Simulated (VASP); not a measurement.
# HfH2 (I4/mmm) in VASP: a series of runs

Runs on HfH2. Level: PBEsol. Tasks: single point, relaxation of cell and atoms.

All numbers are computed with VASP 6.6.1; they aren't measurements. Logs are shortened: lines on timing, memory, paths and dates and some standing lists are left out, and cuts for length are marked.

## 1. The cell of the first run

Symmetry: I4/mmm, No. 139, tetragonal system. Conventional cell: a = 3.456 Å, b = 3.456 Å, c = 4.259 Å, α = 90.00°, β = 90.00°, γ = 90.00°. Hf (site symmetry 4/mmm) has 8 H at 2.03 Å within 2.7 Å. H (site symmetry -4m2) has 4 Hf at 2.03 Å and 6 H at 2.13 to 2.44 Å within 2.7 Å.

## 2. Single point, PBEsol

The input, INCAR:

```
  PREC = Accurate
  ENCUT = 500
  EDIFF = 1E-6
  ISMEAR = -1
  SIGMA = 0.05
  LREAL = F
  LASPH = T
  NELM = 120
  ALGO = Normal
  ISIF = 2
  LWAVE = F
  LCHARG = F
  GGA = PS
  NBANDS = 13
  GGA_COMPAT = F
```

The input, KPOINTS:

```
regular mesh
0
Gamma
  7 7 7
```

The input, POSCAR:

```
HfH2
1.0
   -1.7277697259      1.7277697259      2.1296346029
    1.7277697259     -1.7277697259      2.1296346029
    1.7277697259      1.7277697259     -2.1296346029
Hf H
1 2
Direct
    0.0000000000      0.0000000000      0.0000000000
    0.7500000000      0.2500000000      0.5000000000
    0.2500000000      0.7500000000      0.5000000000
```

Potentials or basis: VASP PAW PBE potentials, release 64 (Hf_pv, H).

Command:

```bash
> cat potpaw_PBE.64/Hf_pv/POTCAR potpaw_PBE.64/H/POTCAR > POTCAR
> mpirun -np 1 vasp_std > vasp.out
```

OUTCAR:

```text
PREC = Accurate
   ENCUT = 500
   EDIFF = 1E-6
   ISMEAR = -1
   LREAL = F
   LASPH = T
   NELM = 120
   ISIF = 2
   GGA = PS

 ion  position               nearest neighbor table
   1  0.000  0.000  0.000-   2 2.03   3 2.03   2 2.03   3 2.03   2 2.03   3 2.03   2 2.03   3 2.03

   2  0.750  0.250  0.500-   1 2.03   1 2.03   1 2.03   1 2.03
   3  0.250  0.750  0.500-   1 2.03   1 2.03   1 2.03   1 2.03

  LATTYP: Found a body centered tetragonal cell.
 ALAT       =     3.4555394518
 C/A-ratio  =     1.2325916880

  Lattice vectors:

 A1 = (  -1.7277697259,   1.7277697259,   2.1296346029)
 A2 = (   1.7277697259,  -1.7277697259,   2.1296346029)
 A3 = (   1.7277697259,   1.7277697259,  -2.1296346029)

Analysis of symmetry for initial positions (statically):
=====================================================================
 Subroutine PRICEL returns:
 Original cell was already a primitive cell.

 Routine SETGRP: Setting up the symmetry group for a
 body centered tetragonal supercell.

 Subroutine GETGRP returns: Found 16 space group operations
 (whereof 16 operations were pure point group operations)
 out of a pool of 16 trial point group operations.

The static configuration has the point symmetry D_4h.

Analysis of symmetry for dynamics (positions and initial velocities):
=====================================================================
 Subroutine PRICEL returns:
 Original cell was already a primitive cell.

 Routine SETGRP: Setting up the symmetry group for a
 body centered tetragonal supercell.

 Subroutine GETGRP returns: Found 16 space group operations
 (whereof 16 operations were pure point group operations)
 out of a pool of 16 trial point group operations.

The dynamic configuration has the point symmetry D_4h.

 Subroutine INISYM returns: Found 16 space group operations
 (whereof 16 operations are pure point group operations),
 and found     1 'primitive' translations

----------------------------------------------------------------------------------------

                                     Primitive cell

  volume of cell :      25.4294

  direct lattice vectors                    reciprocal lattice vectors
    -1.727769726  1.727769726  2.129634603     0.000000000  0.289390416  0.234782060
     1.727769726 -1.727769726  2.129634603     0.289390416  0.000000000  0.234782060
     1.727769726  1.727769726 -2.129634603     0.289390416  0.289390416  0.000000000

  length of vectors
     3.241252843  3.241252843  3.241252843     0.372651887  0.372651887  0.409259851

  position of ions in fractional coordinates (direct lattice)
     0.000000000  0.000000000  0.000000000
     0.750000000  0.250000000  0.500000000
     0.250000000  0.750000000  0.500000000

  ion indices of the primitive-cell ions
   primitive index   ion index
                 1           1
                 2           2
                 3           3

----------------------------------------------------------------------------------------

 KPOINTS: regular mesh

Automatic generation of k-mesh.
 Grid dimensions read from file:
 generate k-points for:    7    7    7

 Generating k-lattice:

  Cartesian coordinates                     Fractional coordinates (reciprocal lattice)
     0.000000000  0.041341488  0.033540294     0.142857143  0.000000000  0.000000000
     0.041341488  0.000000000  0.033540294     0.000000000  0.142857143  0.000000000
     0.041341488  0.041341488  0.000000000     0.000000000  0.000000000  0.142857143

  Length of vectors
     0.053235984  0.053235984  0.058465693

  Shift w.r.t. Gamma in fractional coordinates (k-lattice)
     0.000000000  0.000000000  0.000000000

 Subroutine IBZKPT returns following result:
 ===========================================

 Found     40 irreducible k-points:

 Following reciprocal coordinates:
            Coordinates               Weight
  0.000000  0.000000  0.000000      1.000000
  0.142857  0.000000  0.000000      8.000000
  0.285714  0.000000  0.000000      8.000000
  0.428571  0.000000 -0.000000      8.000000
  0.142857  0.142857  0.000000      8.000000
  0.285714  0.142857 -0.000000     16.000000
[... 16 lines left out ...]
 -0.142857  0.285714  0.142857      8.000000
 -0.428571  0.428571  0.142857      8.000000
 [... further k-points ...]
   k-points           NKPTS =     40   k-points in BZ     NKDIM =     40   number of bands    NBANDS=     13
   number of dos      NEDOS =    301   number of ions     NIONS =      3
   total plane-waves  NPLWV =  13824
   dimension x,y,z NGX =    24 NGY =   24 NGZ =   24
   dimension x,y,z NGXF=    48 NGYF=   48 NGZF=   48
   ions per type =               1   2
   NGX,Y,Z   is equivalent  to a cutoff of  12.31, 12.31, 12.31 a.u.
   NGXF,Y,Z  is equivalent  to a cutoff of  24.62, 24.62, 24.62 a.u.
 SYSTEM =  unknown system
   PREC   = accura    normal or accurate (medium, high low for compatibility)
   ISTART =      0    job   : 0-new  1-cont  2-samecut
   ICHARG =      2    charge: 1-file 2-atom 10-const
   ISPIN  =      1    spin polarized calculation?
   LNONCOLLINEAR =      F non collinear calculations
   LSORBIT =      F    spin-orbit coupling
   LASPH  =      T    aspherical Exc in radial PAW
   ENCUT  =  500.0 eV  36.75 Ry    6.06 a.u.   5.91  5.91  5.91*2*pi/ulx,y,z
   NELM   =    120;   NELMIN=  2; NELMDL= -5     # of ELM steps
   EDIFF  = 0.1E-05   stopping-criterion for ELM
   LREAL  =      F    real-space projection
   EDIFFG = 0.1E-04   stopping-criterion for IOM
   NSW    =      0    number of steps for IOM
   IBRION =     -1    ionic relax: 0-MD 1-quasi-New 2-CG
   NFREE  =      0    steps in history (QN), initial steepest desc. (CG)
   ISIF   =      2    stress and relaxation
   ISYM   =      2    0-nonsym 1-usesym 2-fastsym
   POTIM  = 0.5000    time-step for ionic-motion
   TEBEG  =    0.0;   TEEND  =   0.0 temperature during run
   PSTRESS=    0.0 pullay stress
   NELECT =      12.0000    total number of electrons
   NUPDOWN=      -1.0000    fix difference up-down
   EMIN   =  10.00;   EMAX   =-10.00  energy-range for DOS
   EFERMI =   0.00;   METHOD = LEGACY
   ISMEAR =    -1;   SIGMA  =   0.05  broadening in eV -4-tet -1-fermi 0-gaus
   EFERMI_NEDOS =   21; number of points for ismear=-14 and -15
   IALGO  =     38    algorithm
   IMIX   =      4    mixing-type and parameters
     AMIX     =   0.40;   BMIX     =  1.00
     AMIX_MAG =   1.60;   BMIX_MAG =  1.00
  volume/ion in A,a.u.               =       8.48        57.20
  Fermi-wavevector in a.u.,A,eV,Ry     =   1.274548  2.408547 22.102303  1.624473
  Thomas-Fermi vector in A             =   2.407310
   LORBIT       =      0    0 simple, 1 ext, 2 COOP (PROOUT), +10 PAW based schemes
   GGA     = PS    functional components
   LHFCALC =     F    Hartree Fock is set to
   AEXX    =    0.0000 exact exchange contribution
   IVDW    =     0    specifies the selected vdW correction
   LEPSILON=     F    determine dielectric tensor
   LRPA    =     F    only Hartree local field effects (RPA)
 non-spin polarized calculation
  energy-cutoff  :      500.00
  volume of cell :       25.43
 maximum number of plane-waves:       655
   NGX = 11   NGY = 11   NGZ = 11

 number of electron      12.0000001 magnetization

 Free energy of the ion-electron system (eV)
  ---------------------------------------------------
  ext. energy  EPLUGINS =         0.00000000
  ---------------------------------------------------
  free energy    TOTEN  =       -18.79130065 eV

  energy without entropy =      -18.78729179  energy(sigma->0) =      -18.78929622

 E-fermi :   5.3627     XC(G=0): -11.6998

 val. band max:        5.3339301881   @ k =  -0.1429  -0.1429   0.1429
 cond. band min:       5.4224234131   @ k =  -0.2857  -0.2857   0.2857
 fundamental gap:      0.0884932250
 Fermi energy:         5.3627438396

 k-point     1 :       0.0000    0.0000    0.0000
  band No.  band energies     occupation
      1     -25.3451      2.00000
      2     -25.3451      2.00000
      3     -25.2845      2.00000
      4      -5.9962      2.00000
      5       4.2809      2.00000
      6       4.9665      1.99928
      7       4.9665      1.99928
      8       5.8865      0.00006
      9       7.2716      0.00000
     10       8.7856      0.00000
     11      17.2909      0.00000
     12      17.3635      0.00000
     13      17.3635      0.00000

 k-point     2 :       0.1429    0.0000    0.0000
  band No.  band energies     occupation
      1     -25.4559      2.00000
      2     -25.3710      2.00000
      3     -25.3090      2.00000
      4      -5.4263      2.00000
      5       2.0707      2.00000
      6       5.1502      1.97189
      7       5.7787      0.00049
      8       7.2275      0.00000
      9       8.0482      0.00000
     10       8.6032      0.00000
     11      15.0724      0.00000
     12      18.0263      0.00000
     13      18.5635      0.00000

 k-point     3 :       0.2857    0.0000    0.0000
  band No.  band energies     occupation
      1     -25.7305      2.00000
      2     -25.4288      2.00000
      3     -25.3260      2.00000
      4      -4.0926      2.00000
      5       0.4677      2.00000
      6       4.9675      1.99926
      7       6.2747      0.00000
      8       8.2282      0.00000
      9       8.2388      0.00000
     10      10.6936      0.00000
     11      14.2060      0.00000
     12      16.0098      0.00000
     13      18.0582      0.00000

 k-point     4 :       0.4286    0.0000   -0.0000
  band No.  band energies     occupation
      1     -25.9423      2.00000
      2     -25.4746      2.00000
      3     -25.3369      2.00000
      4      -3.1611      2.00000
      5       0.2311      2.00000
      6       4.5849      2.00000
      7       6.1964      0.00000
      8       9.1379      0.00000
      9      10.1342      0.00000
     10      10.2444      0.00000
     11      12.5670      0.00000
     12      17.1265      0.00000
     13      17.4956      0.00000

 k-point     5 :       0.1429    0.1429    0.0000
  band No.  band energies     occupation
      1     -25.6096      2.00000
      2     -25.4322      2.00000
      3     -25.3281      2.00000
      4      -4.5110      2.00000
      5       0.6774      2.00000
      6       5.1240      1.98325
      7       6.0848      0.00000
      8       7.4767      0.00000
      9       8.6514      0.00000
     10      10.5571      0.00000
     11      13.8168      0.00000
     12      17.9199      0.00000
     13      18.3667      0.00000
[... 257 lines left out ...]
 k-point    22 :      -0.2857    0.2857    0.1429
  band No.  band energies     occupation
      1     -25.7569      2.00000
      2     -25.4931      2.00000
      3     -25.4456      2.00000
      4      -3.0675      2.00000
      5       0.0314      2.00000
      6       3.9390      2.00000
      7       6.7564      0.00000
      8       7.2470      0.00000
      9       9.5711      0.00000
     10      12.7342      0.00000
     11      13.2858      0.00000
     12      16.7656      0.00000
     13      18.0400      0.00000

 k-point    23 :      -0.1429    0.2857    0.1429
  band No.  band energies     occupation
      1     -25.7708      2.00000
      2     -25.4526      2.00000
      3     -25.4387      2.00000
      4      -3.3870      2.00000
      5       0.3586      2.00000
      6       4.8519      1.99993
      7       5.4792      0.17752
      8       7.6522      0.00000
      9       9.4207      0.00000
     10      11.9018      0.00000
     11      13.7156      0.00000
     12      15.4424      0.00000
     13      18.0457      0.00000

 k-point    24 :      -0.4286    0.4286    0.1429
  band No.  band energies     occupation
      1     -25.9066      2.00000
      2     -25.5813      2.00000
      3     -25.4858      2.00000
      4      -1.2051      2.00000
      5      -0.6904      2.00000
      6       2.2229      2.00000
      7       7.1412      0.00000
      8       9.7948      0.00000
      9       9.8746      0.00000
     10      12.5372      0.00000
     11      13.5436      0.00000
     12      15.5817      0.00000
     13      17.3935      0.00000

 [... further k-points ...]
[... 5 lines left out ...]
  --------------------------------------------------------------------------------------
  -------------------------------------------------------------------------------------
  Total       -0.1083998     -0.1083998     -0.0983390      0.0000000      0.0000000      0.0000000
  in kB       -6.8297112     -6.8297112     -6.1958310      0.0000000      0.0000000      0.0000000
  external PRESSURE =      -6.6184178 kB  Pullay stress =       0.0000000 kB

 VOLUME and BASIS-vectors are now :
 -----------------------------------------------------------------------------
  energy-cutoff  :      500.00
  volume of cell :       25.43
      direct lattice vectors                 reciprocal lattice vectors
    -1.727769726  1.727769726  2.129634603     0.000000000  0.289390416  0.234782060
     1.727769726 -1.727769726  2.129634603     0.289390416  0.000000000  0.234782060
     1.727769726  1.727769726 -2.129634603     0.289390416  0.289390416  0.000000000

 POSITION                                       TOTAL-FORCE (eV/Angst)
 -----------------------------------------------------------------------------------
      0.00000      0.00000      0.00000        -0.000000      0.000000      0.000000
      0.00000      1.72777      1.06482         0.000000     -0.000000      0.000000
      1.72777      0.00000      1.06482        -0.000000      0.000000     -0.000000
 -----------------------------------------------------------------------------------
    total drift:                                0.000000      0.000000      0.000000

  FREE ENERGIE OF THE ION-ELECTRON SYSTEM (eV)
  ---------------------------------------------------
  free  energy   TOTEN  =       -18.7913006485 eV

  energy  without entropy=      -18.7872917853  energy(sigma->0) =      -18.78929622
```

Wall time 8.4 s (1 thread of Intel Xeon 8481C, shared host); peak memory 0.15 GiB.

Results:

```
Free energy            : -18.7913 eV
Pressure               : -0.7 GPa
Band gap on the k mesh : zero (bands 6 and 7 overlap by 0.68 eV)
```

Levels at points of the mesh, in eV from the Fermi level:
```csv
k point,band 2,band 3,band 4,band 5,band 6,band 7,band 8,band 9,band 10,band 11
"(0.00, 0.00, 0.00)",-30.71,-30.65,-11.36,-1.08,-0.40,-0.40,0.52,1.91,3.42,11.93
```

Caveat: the PAW data sets were made with another functional, which shifts forces and pressure a little; spin-orbit coupling is left out, which moves the levels of the heavy elements.

## 3. Relaxation of cell and atoms, PBEsol

This run uses another cell than the first one, of 8.79 Å³/atom.

The input, INCAR:

```
ALGO = Normal
EDIFF = 1E-7
EDIFFG = -0.03
ENCUT = 500
GGA = PS
GGA_COMPAT = F
IBRION = 2
ISIF = 3
ISMEAR = -1
LASPH = T
LCHARG = F
LREAL = F
LWAVE = F
NELM = 120
NELMIN = 4
NSW = 80
PREC = Accurate
SIGMA = 0.05
```

The input, KPOINTS:

```
k-points
0
Gamma
  7 7 7
```

The input, POSCAR:

```
HfH2
1.0
   -1.7390000000      1.7390000000      2.1805000000
    1.7390000000     -1.7390000000      2.1805000000
    1.7390000000      1.7390000000     -2.1805000000
Hf H
1 2
Direct
    0.0000000000      0.0000000000      0.0000000000
    0.7500000000      0.2500000000      0.5000000000
    0.2500000000      0.7500000000      0.5000000000
```

Potentials or basis: VASP PAW PBE potentials, release 64 (Hf_pv, H).

Command:

```bash
> cat potpaw_PBE.64/Hf_pv/POTCAR potpaw_PBE.64/H/POTCAR > POTCAR
> mpirun -np 1 vasp_std > vasp.out
```

Run time: 16 s. Hardware: 1 thread of Intel Xeon 8481C, shared host; peak memory 0.15 GiB.

It converged, with:

```
Free energy                           : -18.7921 eV
Relaxed volume                        : 8.45 Å³/atom
Relaxed cell                          : a = 3.243 Å, b = 3.243 Å, c = 3.243 Å, α = 116.10°, β = 116.10°, γ = 96.91°
Space group after relaxing (to 0.1 Å) : I4/mmm (No. 139)
Energy gained by relaxing             : 6.5 meV/atom
Ionic steps                           : 3
Pressure after relaxing               : 0.0 GPa
Band gap on the k mesh                : zero (bands 6 and 7 overlap by 0.65 eV)
```

Stress tensor (GPa, compression positive):
```
 0.30  0.00  0.00
 0.00  0.30  0.00
 0.00  0.00 -0.55
```

The path:
```
step  energy change (eV)  largest force (eV/Å)  pressure (GPa)  volume (Å³)
   1              0.0000                0.0000           -5.88        26.38
   2             -0.0189                0.0000            1.19        25.16
   3             -0.0195                0.0000            0.02        25.35
```

Final structure:
```cif
data_structure
_symmetry_space_group_name_H-M 'P 1'
_symmetry_Int_Tables_number 1
_cell_length_a 3.2432
_cell_length_b 3.2432
_cell_length_c 3.2432
_cell_angle_alpha 116.096
_cell_angle_beta 116.096
_cell_angle_gamma 96.907
_cell_volume 25.35
loop_
_atom_site_label
_atom_site_type_symbol
_atom_site_fract_x
_atom_site_fract_y
_atom_site_fract_z
_atom_site_occupancy
Hf1 Hf 0.00000 0.00000 0.00000 1
H1 H 0.75000 0.25000 0.50000 1
H2 H 0.25000 0.75000 0.50000 1
```

Levels at points of the mesh, in eV from the Fermi level:
```tsv
k point	band 2	band 3	band 4	band 5	band 6	band 7	band 8	band 9	band 10
(0.00, 0.00, 0.00)	-30.71	-30.65	-11.39	-1.15	-0.41	-0.41	0.41	2.03	3.43
```

Caveat: the PAW data sets were made with another functional, which shifts forces and pressure a little; spin-orbit coupling is left out, which moves the levels of the heavy elements.

The gap in the log of VASP goes by the Fermi energy; the results here count the filled bands.